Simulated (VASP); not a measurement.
# Fe (Fmmm) in VASP: settings compared, part 2 of 3

VASP 6.6.1. The steps go on from the part before.

## 3. Single point, PBE, collinear spin, ferromagnetic start

Contents of INCAR:

```
PREC = Accurate ; ENCUT = 690
EDIFF = 1E-6 ; ISMEAR = 0
SIGMA = 0.014 ; LREAL = False
LASPH = True ; NELM = 200
ALGO = Normal ; ISIF = 2
LWAVE = False ; LCHARG = True
ISPIN = 2 ; MAGMOM = 3
LORBIT = 11 ; LMAXMIX = 4
GGA = PE ; LELF = True
LVHAR = True ; NBANDS = 18
GGA_COMPAT = False
```

Contents of KPOINTS:

```
regular mesh
0
Gamma
  13 13 13
```

Contents of POSCAR:

```
Fe
1.0
    0.0000000000      1.9417396906      1.9651051623
    1.4984397099      0.0000000000      1.9651051623
    1.4984397099      1.9417396906      0.0000000000
Fe
1
Direct
    0.0000000000      0.0000000000      0.0000000000
```

Potentials or basis: VASP PAW PBE potentials, release 64 (Fe_sv).

Started as:

```
$ cat potpaw_PBE.64/Fe_sv/POTCAR > POTCAR
$ mpirun -np 1 vasp_std > vasp.out
```

OUTCAR:

```text
PREC = Accurate
   ENCUT = 690
   EDIFF = 1E-6
   ISMEAR = 0
   LREAL = False
   LASPH = True
   NELM = 200
   ISIF = 2
   ISPIN = 2
   LORBIT = 11
   GGA = PE

 ion  position               nearest neighbor table
   1  0.000  0.000  0.000-

  LATTYP: Found a face centered orthorhombic cell.
 ALAT       =     2.9968794198
 B/A-ratio  =     1.2958410524
 C/A-ratio  =     1.3114342535

  Lattice vectors:

 A1 = (   0.0000000000,   1.9417396906,   1.9651051623)
 A2 = (   1.4984397099,   0.0000000000,   1.9651051623)
 A3 = (   1.4984397099,   1.9417396906,   0.0000000000)

Analysis of symmetry for initial positions (statically):
=====================================================================
 Subroutine PRICEL returns:
 Original cell was already a primitive cell.

 Routine SETGRP: Setting up the symmetry group for a
 face centered orthorhombic supercell.

 Subroutine GETGRP returns: Found  8 space group operations
 (whereof  8 operations were pure point group operations)
 out of a pool of  8 trial point group operations.

The static configuration has the point symmetry D_2h.

Analysis of symmetry for dynamics (positions and initial velocities):
=====================================================================
 Subroutine PRICEL returns:
 Original cell was already a primitive cell.

 Routine SETGRP: Setting up the symmetry group for a
 face centered orthorhombic supercell.

 Subroutine GETGRP returns: Found  8 space group operations
 (whereof  8 operations were pure point group operations)
 out of a pool of  8 trial point group operations.

The dynamic configuration has the point symmetry D_2h.

Analysis of structural, dynamic, and magnetic symmetry:
=====================================================================
 Subroutine PRICEL returns:
 Original cell was already a primitive cell.

 Routine SETGRP: Setting up the symmetry group for a
 face centered orthorhombic supercell.

 Subroutine GETGRP returns: Found  8 space group operations
 (whereof  8 operations were pure point group operations)
 out of a pool of  8 trial point group operations.

The overall configuration has the point symmetry D_2h.

 Subroutine INISYM returns: Found  8 space group operations
 (whereof  8 operations are pure point group operations),
 and found     1 'primitive' translations

----------------------------------------------------------------------------------------

                                     Primitive cell

  volume of cell :      11.4353

  direct lattice vectors                    reciprocal lattice vectors
     0.000000000  1.941739691  1.965105162    -0.333680426  0.257501045  0.254439309
     1.498439710  0.000000000  1.965105162     0.333680426 -0.257501045  0.254439309
     1.498439710  1.941739691  0.000000000     0.333680426  0.257501045 -0.254439309

  length of vectors
     2.762605894  2.471226388  2.452687218     0.492329947  0.492329947  0.492329947

  position of ions in fractional coordinates (direct lattice)
     0.000000000  0.000000000  0.000000000

  ion indices of the primitive-cell ions
   primitive index   ion index
                 1           1

----------------------------------------------------------------------------------------

 KPOINTS: regular mesh

[... 52 lines left out ...]
   dimension x,y,z NGX =    24 NGY =   24 NGZ =   24
   dimension x,y,z NGXF=    48 NGYF=   48 NGZF=   48
   ions per type =               1
   NGX,Y,Z   is equivalent  to a cutoff of  14.44, 16.15, 16.27 a.u.
   NGXF,Y,Z  is equivalent  to a cutoff of  28.89, 32.29, 32.53 a.u.
 SYSTEM =  unknown system
   PREC   = accura    normal or accurate (medium, high low for compatibility)
   ISTART =      0    job   : 0-new  1-cont  2-samecut
   ICHARG =      2    charge: 1-file 2-atom 10-const
   ISPIN  =      2    spin polarized calculation?
   LNONCOLLINEAR =      F non collinear calculations
   LSORBIT =      F    spin-orbit coupling
   LASPH  =      T    aspherical Exc in radial PAW
   ENCUT  =  690.0 eV  50.71 Ry    7.12 a.u.   5.92  5.29  5.25*2*pi/ulx,y,z
   NELM   =    200;   NELMIN=  2; NELMDL= -5     # of ELM steps
   EDIFF  = 0.1E-05   stopping-criterion for ELM
   LREAL  =      F    real-space projection
   EDIFFG = 0.1E-04   stopping-criterion for IOM
   NSW    =      0    number of steps for IOM
   IBRION =     -1    ionic relax: 0-MD 1-quasi-New 2-CG
   NFREE  =      0    steps in history (QN), initial steepest desc. (CG)
   ISIF   =      2    stress and relaxation
   ISYM   =      2    0-nonsym 1-usesym 2-fastsym
   POTIM  = 0.5000    time-step for ionic-motion
   TEBEG  =    0.0;   TEEND  =   0.0 temperature during run
   PSTRESS=    0.0 pullay stress
   NELECT =      16.0000    total number of electrons
   NUPDOWN=      -1.0000    fix difference up-down
   EMIN   =  10.00;   EMAX   =-10.00  energy-range for DOS
   EFERMI =   0.00;   METHOD = LEGACY
   ISMEAR =     0;   SIGMA  =   0.01  broadening in eV -4-tet -1-fermi 0-gaus
   EFERMI_NEDOS =   21; number of points for ismear=-14 and -15
   IALGO  =     38    algorithm
   IMIX   =      4    mixing-type and parameters
     AMIX     =   0.40;   BMIX     =  1.00
     AMIX_MAG =   1.60;   BMIX_MAG =  1.00
  volume/ion in A,a.u.               =      11.44        77.17
  Fermi-wavevector in a.u.,A,eV,Ry     =   1.831047  3.460177 45.616698  3.352733
  Thomas-Fermi vector in A             =   2.885384
   LORBIT       =     11    0 simple, 1 ext, 2 COOP (PROOUT), +10 PAW based schemes
   GGA     = PE    functional components
   LHFCALC =     F    Hartree Fock is set to
   AEXX    =    0.0000 exact exchange contribution
   IVDW    =     0    specifies the selected vdW correction
   LEPSILON=     F    determine dielectric tensor
   LRPA    =     F    only Hartree local field effects (RPA)
 spin polarized calculation
 Gauss-broadening in eV      SIGMA  =   0.01
  energy-cutoff  :      690.00
  volume of cell :       11.44
 maximum number of plane-waves:       484
   NGX = 11   NGY = 11   NGZ = 11

 number of electron      15.9999993 magnetization       2.1655655

 Free energy of the ion-electron system (eV)
  ---------------------------------------------------
  ext. energy  EPLUGINS =         0.00000000
  ---------------------------------------------------
  free energy    TOTEN  =        -8.33724740 eV

  energy without entropy =       -8.33713761  energy(sigma->0) =       -8.33719251

 E-fermi :  12.0366     XC(G=0): -13.6805

 val. band max:       12.0348214030   @ k =   0.0000   0.0000   0.0000
 cond. band min:      12.0390876130   @ k =  -0.3077   0.0000   0.0769
 fundamental gap:      0.0042662100
 Fermi energy:        12.0365536158

 spin component 1

 k-point     1 :       0.0000    0.0000    0.0000
  band No.  band energies     occupation
      1     -76.0784      1.00000
      2     -41.8783      1.00000
      3     -41.8723      1.00000
      4     -41.8685      1.00000
      5       3.5453      1.00000
      6       9.5904      1.00000
[... 493 lines left out ...]
     17      50.3323      0.00000
     18      52.1623      0.00000

 [... further k-points ...]

 spin component 2

 k-point     1 :       0.0000    0.0000    0.0000
  band No.  band energies     occupation
      1     -73.4587      1.00000
      2     -39.3079      1.00000
      3     -39.3003      1.00000
      4     -39.2869      1.00000
      5       3.6986      1.00000
      6      11.3745      1.00000
[... 493 lines left out ...]
     17      50.4776      0.00000
     18      52.7241      0.00000

 [... further k-points ...]

------------------------ aborting loop because EDIFF is reached ----------------------------------------

  FORCE on cell =-STRESS in cart. coord.  units (eV):
  Direction    XX          YY          ZZ          XY          YZ          ZX
  --------------------------------------------------------------------------------------
  -------------------------------------------------------------------------------------
  Total       -0.5990597      0.0125699     -0.0432025      0.0000000      0.0000000      0.0000000
  in kB      -83.9333616      1.7611538     -6.0530445      0.0000000      0.0000000      0.0000000
  external PRESSURE =     -29.4084174 kB  Pullay stress =       0.0000000 kB

 VOLUME and BASIS-vectors are now :
 -----------------------------------------------------------------------------
  energy-cutoff  :      690.00
  volume of cell :       11.44
      direct lattice vectors                 reciprocal lattice vectors
     0.000000000  1.941739691  1.965105162    -0.333680426  0.257501045  0.254439309
     1.498439710  0.000000000  1.965105162     0.333680426 -0.257501045  0.254439309
     1.498439710  1.941739691  0.000000000     0.333680426  0.257501045 -0.254439309

 POSITION                                       TOTAL-FORCE (eV/Angst)
 -----------------------------------------------------------------------------------
      0.00000      0.00000      0.00000        -0.000000      0.000000      0.000000
 -----------------------------------------------------------------------------------
    total drift:                                0.000000      0.000000     -0.000000

  FREE ENERGIE OF THE ION-ELECTRON SYSTEM (eV)
  ---------------------------------------------------
  free  energy   TOTEN  =        -8.3372473968 eV

  energy  without entropy=       -8.3371376139  energy(sigma->0) =       -8.33719251

 total charge

# of ion       s       p       d       tot
------------------------------------------
    1        2.185   6.037   5.518  13.740

 magnetization (x)

# of ion       s       p       d       tot
------------------------------------------
    1       -0.002  -0.008   2.186   2.176
```

stdout:

```text
POSCAR found type information on POSCAR Fe
 POSCAR found :  1 types and       1 ions
 scaLAPACK will be used
 LDA part: xc-table for (Slater+PW92), standard interpolation
 POSCAR, INCAR and KPOINTS ok, starting setup
 FFT: planning ... GRIDC
 FFT: planning ... GRID_SOFT
 FFT: planning ... GRID
 WAVECAR not read
 entering main loop
```

Wall time 2.8 min (1 thread of Intel Xeon Platinum 8375C at 2.90GHz (Ice Lake), shared host); peak memory 0.26 GiB.

What came out:

- Free energy: -8.3372 eV
- Pressure: -2.9 GPa
- Net moment: 2.17 μB per cell
- Site moments: Fe +2.18 μB
- Valence electrons inside the program's atomic spheres: Fe 13.74

Stress tensor (GPa, compression positive):
```
-8.39  0.00  0.00
 0.00  0.18  0.00
 0.00  0.00 -0.61
```

Caveat: the stress differs along the axes, from -8 to 0 GPa.

[end of part 2 of 3]
